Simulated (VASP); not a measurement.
# Si7Ge (Cmm2) in VASP: notebook, part 2 of 2

VASP 6.6.1. The steps go on from the part before.

### 4 Single point, PBEsol (atom 8 (Ge) moved +0.300 Å along Cartesian [0 0 1])

Contents of INCAR:

```
PREC     = Accurate       # precision mode
ENCUT    = 520            # plane-wave cutoff, eV
EDIFF    = 1E-7           # SCF threshold, eV
ISMEAR   = 0              # smearing method
SIGMA    = 0.03           # smearing width, eV
LREAL    = F              # projectors in reciprocal space
LASPH    = T              # aspherical terms in the spheres
NELM     = 100            # most SCF steps
ALGO     = Normal         # electronic algorithm
ISIF     = 2              # what is computed and relaxed
LWAVE    = F              # write WAVECAR
LCHARG   = F              # write CHGCAR
GGA      = PS             # functional
NBANDS   = 31             # bands
```

Contents of KPOINTS:

```
Automatic mesh
0
Gamma
  6 6 6
```

Contents of POSCAR:

```
Si7Ge
1.0
    5.4591768144      0.0000000000      0.0000000000
    0.0000000000      5.4591768144      0.0000000000
    0.0000000000      0.0000000000      5.4591768144
Si Ge
7 1
Direct
    0.2525976817      0.2525976817      0.2525976817
    0.0000000000      0.5000000000      0.5000000000
    0.5000000000      0.5000000000      0.0000000000
    0.5000000000      0.0000000000      0.5000000000
    0.7474023183      0.2525976817      0.7474023183
    0.7474023183      0.7474023183      0.2525976817
    0.2525976817      0.7474023183      0.7474023183
    0.0000000000      0.0000000000      0.0549533401
```

Potentials or basis: VASP PAW PBE potentials, release 64 (Si, Ge_d).

On the command line:

```bash
cat potpaw_PBE.64/Si/POTCAR potpaw_PBE.64/Ge_d/POTCAR > POTCAR
mpirun -np 1 vasp_std > vasp.out
```

OUTCAR:

```text
PREC = Accurate
   ENCUT = 520
   EDIFF = 1E-7
   ISMEAR = 0
   LREAL = F
   LASPH = T
   NELM = 100
   ISIF = 2
   GGA = PS

 ion  position               nearest neighbor table
   1  0.253  0.253  0.253-   8 2.23   3 2.36   4 2.36   2 2.36
   2  0.000  0.500  0.500-   1 2.36   5 2.36   6 2.36   7 2.36
   3  0.500  0.500  0.000-   1 2.36   5 2.36   6 2.36   7 2.36
   4  0.500  0.000  0.500-   1 2.36   5 2.36   6 2.36   7 2.36
   5  0.747  0.253  0.747-   2 2.36   3 2.36   4 2.36   8 2.57
   6  0.747  0.747  0.253-   8 2.23   3 2.36   4 2.36   2 2.36
   7  0.253  0.747  0.747-   2 2.36   3 2.36   4 2.36   8 2.57
   8  0.000  0.000  0.055-   1 2.23   6 2.23   5 2.57   7 2.57

  LATTYP: Found a simple cubic cell.
 ALAT       =     5.4591768144

  Lattice vectors:

 A1 = (   5.4591768144,   0.0000000000,   0.0000000000)
 A2 = (   0.0000000000,   5.4591768144,   0.0000000000)
 A3 = (   0.0000000000,   0.0000000000,   5.4591768144)

Analysis of symmetry for initial positions (statically):
=====================================================================
[... 192 lines left out ...]
 k-point     1 :       0.0000    0.0000    0.0000
  band No.  band energies     occupation
      1     -18.5551      2.00000
      2     -18.5546      2.00000
      3     -18.5336      2.00000
      4     -18.5192      2.00000
      5     -18.5163      2.00000
      6      -6.5096      2.00000
[... 805 lines left out ...]
     30      10.4024      0.00000
     31      10.6944      0.00000

 [... further k-points ...]

------------------------ aborting loop because EDIFF is reached ----------------------------------------

  FORCE on cell =-STRESS in cart. coord.  units (eV):
  Direction    XX          YY          ZZ          XY          YZ          ZX
  --------------------------------------------------------------------------------------
  -------------------------------------------------------------------------------------
  Total        1.3930455      1.3930455     -0.2159276      3.1383501      0.0000000      0.0000000
  in kB       13.7181137     13.7181137     -2.1263625     30.9051235      0.0000000      0.0000000
  external PRESSURE =       8.4366216 kB  Pullay stress =       0.0000000 kB

 VOLUME and BASIS-vectors are now :
 -----------------------------------------------------------------------------
  energy-cutoff  :      520.00
  volume of cell :      162.70
      direct lattice vectors                 reciprocal lattice vectors
     5.459176814  0.000000000  0.000000000     0.183177800  0.000000000  0.000000000
     0.000000000  5.459176814  0.000000000     0.000000000  0.183177800  0.000000000
     0.000000000  0.000000000  5.459176814     0.000000000  0.000000000  0.183177800

 POSITION                                       TOTAL-FORCE (eV/Angst)
 -----------------------------------------------------------------------------------
      1.37898      1.37898      1.37898         0.963529      0.963529      0.975798
      0.00000      2.72959      2.72959         0.000000      0.000000      0.248571
      2.72959      2.72959      0.00000         0.000000      0.000000     -0.449947
      2.72959      0.00000      2.72959         0.000000      0.000000      0.248571
      4.08020      1.37898      4.08020         0.492101     -0.492101      0.763049
      4.08020      4.08020      1.37898        -0.963529     -0.963529      0.975798
      1.37898      4.08020      4.08020        -0.492101      0.492101      0.763049
      0.00000      0.00000      0.30000         0.000000      0.000000     -3.524889
 -----------------------------------------------------------------------------------
    total drift:                               -0.000000     -0.000000      0.000830

  FREE ENERGIE OF THE ION-ELECTRON SYSTEM (eV)
  ---------------------------------------------------
  free  energy   TOTEN  =       -44.5820385973 eV

  energy  without entropy=      -44.5819730243  energy(sigma->0) =      -44.58200581
```

OSZICAR:

```text
N       E                     dE             d eps       ncg     rms          rms(c)
DAV:   1     0.219168588985E+03    0.21917E+03   -0.16524E+04  4060   0.182E+03
DAV:   2    -0.129489608619E+02   -0.23212E+03   -0.21897E+03  3543   0.451E+02
DAV:   3    -0.440628566050E+02   -0.31114E+02   -0.30561E+02  3983   0.101E+02
DAV:   4    -0.454218805413E+02   -0.13590E+01   -0.13563E+01  4085   0.239E+01
DAV:   5    -0.454571674191E+02   -0.35287E-01   -0.35283E-01  4036   0.393E+00    0.963E+00
DAV:   6    -0.448499216084E+02    0.60725E+00   -0.29983E-01  3834   0.253E+00    0.572E+00
DAV:   7    -0.445793200022E+02    0.27060E+00   -0.55635E-01  3591   0.318E+00    0.383E-01
DAV:   8    -0.445815093109E+02   -0.21893E-02   -0.47283E-02  4193   0.151E+00    0.210E-01
DAV:   9    -0.445819143430E+02   -0.40503E-03   -0.20629E-03  4231   0.318E-01    0.128E-01
DAV:  10    -0.445820267250E+02   -0.11238E-03   -0.39599E-04  3779   0.110E-01    0.393E-02
DAV:  11    -0.445820381994E+02   -0.11474E-04   -0.54277E-05  4095   0.468E-02    0.113E-02
DAV:  12    -0.445820386911E+02   -0.49169E-06   -0.44604E-06  4281   0.137E-02    0.539E-03
DAV:  13    -0.445820385973E+02    0.93858E-07   -0.94839E-07  3793   0.577E-03
   1 F= -.44582039E+02 E0= -.44582006E+02  d E =-.655730E-04
```

Run time: 4.1 min. Hardware: 1 thread of Intel Xeon Platinum 8259CL at 2.50GHz (Skylake/Cascade Lake), shared host; peak memory 0.39 GiB.

What came out:

```yaml
Free_energy: -44.5820 eV
Pressure: 0.8 GPa
Largest_force: 3.525 eV/Å
Band_gap_on_the_k_mesh: 0.07 eV (least direct gap 0.16 eV)
```

Forces on the atoms (eV/Å):
```
Si   0.964  0.964  0.976
Si   0.000  0.000  0.249
Si   0.000  0.000 -0.450
Si   0.000  0.000  0.249
Si   0.492 -0.492  0.763
Si  -0.964 -0.964  0.976
Si  -0.492  0.492  0.763
Ge   0.000  0.000 -3.525
```

Levels at points of the mesh, in eV from the valence-band top:
| k point | band 17 | band 18 | band 19 | band 20 | band 21 | band 22 | band 23 | band 24 | band 25 | band 26 |
| --- | --- | --- | --- | --- | --- | --- | --- | --- | --- | --- |
| (0.00, 0.00, 0.00) | -3.05 | -2.90 | -0.53 | -0.29 | -0.09 | 0.07 | 0.37 | 0.39 | 0.53 | 0.62 |
| (0.50, 0.00, 0.00) | -3.72 | -2.20 | -2.19 | -1.95 | -1.92 | 0.70 | 0.87 | 2.67 | 2.70 | 3.66 |
| (0.00, 0.00, 0.50) | -3.57 | -2.55 | -2.36 | -2.05 | -1.65 | 0.64 | 0.87 | 2.70 | 2.98 | 3.81 |
| (0.50, 0.50, 0.00) | -3.85 | -1.98 | -1.72 | -1.56 | -1.07 | 1.79 | 1.98 | 2.04 | 2.60 | 4.24 |
| (0.00, 0.50, 0.50) | -3.90 | -1.73 | -1.70 | -1.41 | -1.25 | 1.98 | 2.00 | 2.06 | 2.20 | 4.32 |
| (0.50, 0.50, 0.50) | -1.52 | -1.47 | -1.46 | -1.14 | -0.73 | 0.77 | 1.14 | 1.16 | 1.24 | 2.68 |

Caveat: the cell differs from its parent crystal (atom 8 (Ge) moved +0.300 Å along Cartesian [0 0 1]); the PAW data sets were made with another functional, which shifts forces and pressure a little.

### 5 Single point, PBEsol (atom 8 (Ge) moved -0.150 Å along Cartesian [0 0 1])

Contents of INCAR:

```
PREC = Accurate ; ENCUT = 520
EDIFF = 1E-6 ; ISMEAR = 0
SIGMA = 0.03 ; LREAL = F
LASPH = T ; NELM = 80
ALGO = Normal ; ISIF = 2
LWAVE = F ; LCHARG = F
GGA = PS ; NBANDS = 31
```

Contents of KPOINTS:

```
regular mesh
0
Gamma
  6 6 6
```

Edit POSCAR of step 4 so:

```diff
@@ -15,2 +15,2 @@
     0.2525976817      0.7474023183      0.7474023183
-    0.0000000000      0.0000000000      0.0549533401
+    0.0000000000      0.0000000000     -0.0274766700
```

Potentials or basis: VASP PAW PBE potentials, release 64 (Si, Ge_d).

On the command line:

```bash
cat potpaw_PBE.64/Si/POTCAR potpaw_PBE.64/Ge_d/POTCAR > POTCAR
mpirun -np 1 vasp_std > vasp.out
```

OUTCAR:

```text
PREC = Accurate
   ENCUT = 520
   EDIFF = 1E-6
   ISMEAR = 0
   LREAL = F
   LASPH = T
   NELM = 80
   ISIF = 2
   GGA = PS

 ion  position               nearest neighbor table
   1  0.253  0.253  0.253-   2 2.36   3 2.36   4 2.36   8 2.48
   2  0.000  0.500  0.500-   1 2.36   5 2.36   6 2.36   7 2.36
   3  0.500  0.500  0.000-   1 2.36   5 2.36   6 2.36   7 2.36
   4  0.500  0.000  0.500-   1 2.36   5 2.36   6 2.36   7 2.36
   5  0.747  0.253  0.747-   8 2.31   3 2.36   4 2.36   2 2.36
   6  0.747  0.747  0.253-   2 2.36   3 2.36   4 2.36   8 2.48
   7  0.253  0.747  0.747-   8 2.31   3 2.36   4 2.36   2 2.36
   8  0.000  0.000  0.973-   5 2.31   7 2.31   6 2.48   1 2.48

  LATTYP: Found a simple cubic cell.
 ALAT       =     5.4591768144

  Lattice vectors:

 A1 = (   5.4591768144,   0.0000000000,   0.0000000000)
 A2 = (   0.0000000000,   5.4591768144,   0.0000000000)
 A3 = (   0.0000000000,   0.0000000000,   5.4591768144)

Analysis of symmetry for initial positions (statically):
=====================================================================
 Subroutine PRICEL returns:
 Original cell was already a primitive cell.

 Routine SETGRP: Setting up the symmetry group for a
 simple cubic supercell.

 Subroutine GETGRP returns: Found  4 space group operations
 (whereof  4 operations were pure point group operations)
 out of a pool of 48 trial point group operations.

The static configuration has the point symmetry C_2v.

Analysis of symmetry for dynamics (positions and initial velocities):
=====================================================================
 Subroutine PRICEL returns:
 Original cell was already a primitive cell.

 Routine SETGRP: Setting up the symmetry group for a
 simple cubic supercell.

 Subroutine GETGRP returns: Found  4 space group operations
 (whereof  4 operations were pure point group operations)
 out of a pool of 48 trial point group operations.

The dynamic configuration has the point symmetry C_2v.

 Subroutine INISYM returns: Found  4 space group operations
 (whereof  4 operations are pure point group operations),
 and found     1 'primitive' translations

----------------------------------------------------------------------------------------

                                     Primitive cell

  volume of cell :     162.6977

  direct lattice vectors                    reciprocal lattice vectors
     5.459176814  0.000000000  0.000000000     0.183177800  0.000000000  0.000000000
     0.000000000  5.459176814  0.000000000     0.000000000  0.183177800  0.000000000
     0.000000000  0.000000000  5.459176814     0.000000000  0.000000000  0.183177800

  length of vectors
     5.459176814  5.459176814  5.459176814     0.183177800  0.183177800  0.183177800

  position of ions in fractional coordinates (direct lattice)
     0.252597682  0.252597682  0.252597682
     0.000000000  0.500000000  0.500000000
     0.500000000  0.500000000  0.000000000
     0.500000000  0.000000000  0.500000000
     0.747402318  0.252597682  0.747402318
     0.747402318  0.747402318  0.252597682
[... 42 lines left out ...]
  0.000000  0.000000  0.000000      1.000000
  0.166667  0.000000  0.000000      4.000000
  0.000000  0.000000  0.166667      2.000000
  0.333333  0.000000  0.000000      4.000000
  0.000000  0.000000  0.333333      2.000000
  0.500000  0.000000  0.000000      2.000000
[... 16 lines left out ...]
  0.333333  0.000000  0.500000      4.000000
  0.500000  0.500000  0.000000      1.000000
 [... further k-points ...]
   k-points           NKPTS =     52   k-points in BZ     NKDIM =     52   number of bands    NBANDS=     31
   number of dos      NEDOS =    301   number of ions     NIONS =      8
   total plane-waves  NPLWV =  74088
   dimension x,y,z NGX =    42 NGY =   42 NGZ =   42
   dimension x,y,z NGXF=    84 NGYF=   84 NGZF=   84
   ions per type =               7   1
   NGX,Y,Z   is equivalent  to a cutoff of  12.79, 12.79, 12.79 a.u.
   NGXF,Y,Z  is equivalent  to a cutoff of  25.58, 25.58, 25.58 a.u.
 SYSTEM =  unknown system
   PREC   = accura    normal or accurate (medium, high low for compatibility)
   ISTART =      0    job   : 0-new  1-cont  2-samecut
   ICHARG =      2    charge: 1-file 2-atom 10-const
   ISPIN  =      1    spin polarized calculation?
   LNONCOLLINEAR =      F non collinear calculations
   LSORBIT =      F    spin-orbit coupling
   LASPH  =      T    aspherical Exc in radial PAW
   ENCUT  =  520.0 eV  38.22 Ry    6.18 a.u.  10.15 10.15 10.15*2*pi/ulx,y,z
   NELM   =     80;   NELMIN=  2; NELMDL= -5     # of ELM steps
   EDIFF  = 0.1E-05   stopping-criterion for ELM
   LREAL  =      F    real-space projection
   EDIFFG = 0.1E-04   stopping-criterion for IOM
   NSW    =      0    number of steps for IOM
   IBRION =     -1    ionic relax: 0-MD 1-quasi-New 2-CG
   NFREE  =      0    steps in history (QN), initial steepest desc. (CG)
   ISIF   =      2    stress and relaxation
   ISYM   =      2    0-nonsym 1-usesym 2-fastsym
   POTIM  = 0.5000    time-step for ionic-motion
   TEBEG  =    0.0;   TEEND  =   0.0 temperature during run
   PSTRESS=    0.0 pullay stress
   NELECT =      42.0000    total number of electrons
   NUPDOWN=      -1.0000    fix difference up-down
   EMIN   =  10.00;   EMAX   =-10.00  energy-range for DOS
   EFERMI =   0.00;   METHOD = LEGACY
   ISMEAR =     0;   SIGMA  =   0.03  broadening in eV -4-tet -1-fermi 0-gaus
   EFERMI_NEDOS =   21; number of points for ismear=-14 and -15
   IALGO  =     38    algorithm
   IMIX   =      4    mixing-type and parameters
     AMIX     =   0.40;   BMIX     =  1.00
     AMIX_MAG =   1.60;   BMIX_MAG =  1.00
  volume/ion in A,a.u.               =      20.34       137.24
  Fermi-wavevector in a.u.,A,eV,Ry     =   1.042391  1.969834 14.783813  1.086580
  Thomas-Fermi vector in A             =   2.177054
   LORBIT       =      0    0 simple, 1 ext, 2 COOP (PROOUT), +10 PAW based schemes
   GGA     = PS    functional components
   LHFCALC =     F    Hartree Fock is set to
   AEXX    =    0.0000 exact exchange contribution
   IVDW    =     0    specifies the selected vdW correction
   LEPSILON=     F    determine dielectric tensor
   LRPA    =     F    only Hartree local field effects (RPA)
 non-spin polarized calculation
 Gauss-broadening in eV      SIGMA  =   0.03
  energy-cutoff  :      520.00
  volume of cell :      162.70
 maximum number of plane-waves:      4416
 NGX is ok and might be reduce to    42
   NGX = 21   NGY = 21   NGZ = 21

 number of electron      42.0000010 magnetization

 Free energy of the ion-electron system (eV)
  ---------------------------------------------------
  ext. energy  EPLUGINS =         0.00000000
  ---------------------------------------------------
  free energy    TOTEN  =       -44.98828944 eV

  energy without entropy =      -44.98828885  energy(sigma->0) =      -44.98828915

 E-fermi :   5.8590     XC(G=0):  -9.6388

 val. band max:        5.7881048488   @ k =   0.0000   0.0000   0.0000
 cond. band min:       5.9298195515   @ k =   0.0000   0.0000   0.0000
 fundamental gap:      0.1417147027
 Fermi energy:         5.8589622113

 k-point     1 :       0.0000    0.0000    0.0000
  band No.  band energies     occupation
      1     -18.4828      2.00000
      2     -18.4803      2.00000
      3     -18.4729      2.00000
      4     -18.4520      2.00000
      5     -18.4511      2.00000
      6      -6.4633      2.00000
[... 805 lines left out ...]
     30      10.4929      0.00000
     31      10.7228      0.00000

 [... further k-points ...]

------------------------ aborting loop because EDIFF is reached ----------------------------------------

  FORCE on cell =-STRESS in cart. coord.  units (eV):
  Direction    XX          YY          ZZ          XY          YZ          ZX
  --------------------------------------------------------------------------------------
  -------------------------------------------------------------------------------------
  Total        0.3933433      0.3933433     -0.0184798     -1.5094560      0.0000000      0.0000000
  in kB        3.8734760      3.8734760     -0.1819814    -14.8644740      0.0000000      0.0000000
  external PRESSURE =       2.5216568 kB  Pullay stress =       0.0000000 kB

 VOLUME and BASIS-vectors are now :
 -----------------------------------------------------------------------------
  energy-cutoff  :      520.00
  volume of cell :      162.70
      direct lattice vectors                 reciprocal lattice vectors
     5.459176814  0.000000000  0.000000000     0.183177800  0.000000000  0.000000000
     0.000000000  5.459176814  0.000000000     0.000000000  0.183177800  0.000000000
     0.000000000  0.000000000  5.459176814     0.000000000  0.000000000  0.183177800

 POSITION                                       TOTAL-FORCE (eV/Angst)
 -----------------------------------------------------------------------------------
      1.37898      1.37898      1.37898        -0.302690     -0.302690     -0.434217
      0.00000      2.72959      2.72959        -0.000000      0.000000     -0.126343
      2.72959      2.72959      0.00000        -0.000000      0.000000      0.236006
      2.72959      0.00000      2.72959        -0.000000      0.000000     -0.126343
      4.08020      1.37898      4.08020        -0.416054      0.416054     -0.482676
      4.08020      4.08020      1.37898         0.302690      0.302690     -0.434217
      1.37898      4.08020      4.08020         0.416054     -0.416054     -0.482676
      0.00000      0.00000      5.30918        -0.000000      0.000000      1.850466
 -----------------------------------------------------------------------------------
    total drift:                               -0.000000     -0.000000      0.001033

  FREE ENERGIE OF THE ION-ELECTRON SYSTEM (eV)
  ---------------------------------------------------
  free  energy   TOTEN  =       -44.9882894412 eV

  energy  without entropy=      -44.9882888491  energy(sigma->0) =      -44.98828915
```

It took 3.9 min on 1 thread of Intel Xeon Platinum 8259CL at 2.50GHz (Skylake/Cascade Lake), shared host; peak memory 0.39 GiB.

What came out:

```
Free energy            : -44.9883 eV
Pressure               : 0.3 GPa
Largest force          : 1.850 eV/Å
Band gap on the k mesh : 0.14 eV
```

Forces in eV/Å, atoms in the order of the input:
```
Si  -0.303 -0.303 -0.434
Si   0.000  0.000 -0.126
Si   0.000  0.000  0.236
Si   0.000  0.000 -0.126
Si  -0.416  0.416 -0.483
Si   0.303  0.303 -0.434
Si   0.416 -0.416 -0.483
Ge   0.000  0.000  1.850
```

Stress tensor (GPa, compression positive):
```
 0.39 -1.49  0.00
-1.49  0.39  0.00
 0.00  0.00 -0.02
```

Levels at points of the mesh, in eV from the valence-band top:
| k point | band 18 | band 19 | band 20 | band 21 | band 22 | band 23 | band 24 | band 25 |
| --- | --- | --- | --- | --- | --- | --- | --- | --- |
| (0.00, 0.00, 0.00) | -2.91 | -0.30 | -0.15 | 0.00 | 0.14 | 0.42 | 0.49 | 0.60 |
| (0.50, 0.00, 0.00) | -2.12 | -2.11 | -1.96 | -1.95 | 0.80 | 0.97 | 2.84 | 2.86 |
| (0.00, 0.00, 0.50) | -2.24 | -2.19 | -2.03 | -1.78 | 0.78 | 0.97 | 2.82 | 2.96 |
| (0.50, 0.50, 0.00) | -1.66 | -1.62 | -1.49 | -1.20 | 2.07 | 2.09 | 2.12 | 2.50 |
| (0.00, 0.50, 0.50) | -1.61 | -1.57 | -1.40 | -1.32 | 2.10 | 2.11 | 2.17 | 2.35 |
| (0.50, 0.50, 0.50) | -1.40 | -1.40 | -1.18 | -0.94 | 0.83 | 1.26 | 1.27 | 1.31 |

Caveat: the cell differs from its parent crystal (atom 8 (Ge) moved -0.150 Å along Cartesian [0 0 1]); the PAW data sets were made with another functional, which shifts forces and pressure a little.

### 6 Summary

```tsv
cell	gap on the mesh (eV)	pressure (GPa)	largest force (eV/Å)
as given, atomic positions A	none	1.7	4.86
as given, atomic positions B	none	1.3	4.25
as given, atomic positions C	0.07	0.8	3.52
as given, atomic positions D	0.14	0.3	1.85
```

Alike in all rows: task single point; level PBEsol; potentials or basis VASP PAW PBE potentials, release 64 (Si, Ge_d); no spin polarisation; k mesh 6 × 6 × 6; cutoff (eV) 520; smearing gaussian 0.03 eV.

Caveats: the PAW data sets were made with another functional, which shifts forces and pressure a little; semilocal functionals underestimate gaps, and a narrow one can read as zero (at least some runs).

Absolute energies hang on the potentials; compare differences alone.

The gap in the log of VASP goes by the Fermi energy; the results here count the filled bands.